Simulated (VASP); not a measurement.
A run of VASP 6.6.1 is set up as follows.

File INCAR:

```
  ALGO = Normal
  EDIFF = 1E-6
  ENCUT = 600
  GGA = PE
  GGA_COMPAT = False
  ISIF = 2
  ISMEAR = 0
  ISPIN = 2
  LASPH = True
  LCHARG = True
  LELF = True
  LMAXMIX = 4
  LORBIT = 11
  LREAL = False
  LVHAR = True
  LWAVE = False
  MAGMOM = 3.09 2.02
  NBANDS = 20
  NELM = 200
  PREC = Accurate
  SIGMA = 0.1
```

File KPOINTS:

```
k-points
0
Gamma
  14 14 14
```

POSCAR

```
FeCo
1.0
    2.8164607739      0.0000000000      0.0000000000
    0.0000000000      2.8164607739      0.0000000000
    0.0000000000      0.0000000000      2.8797465604
Fe Co
1 1
Direct
    0.0000000000      0.0000000000      0.0000000000
    0.5000000000      0.5000000000      0.5000000000
```

Potentials or basis: VASP PAW PBE potentials, release 64 (Fe, Co).

The run is started by

```bash
$ cat potpaw_PBE.64/Fe/POTCAR potpaw_PBE.64/Co/POTCAR > POTCAR
$ mpirun -np 1 vasp_std > vasp.out
```

Q: Estimate the net moment.

A: 4.52 μB per cell.

Q: What does it give for the pressure?

A: 1.1 GPa.

Stress tensor (GPa, compression positive):
```
 1.93  0.00  0.00
 0.00  1.93  0.00
 0.00  0.00 -0.55
```

Caveat: the cell differs from its parent crystal (biaxial strain in the a-b plane: -1.0 %, then relaxed in part).

Timing: the PBE single point behind this (2 atoms in its input) took 5.6 min of wall time on one MPI rank of virtual AMD Turin. The host was shared with other jobs.
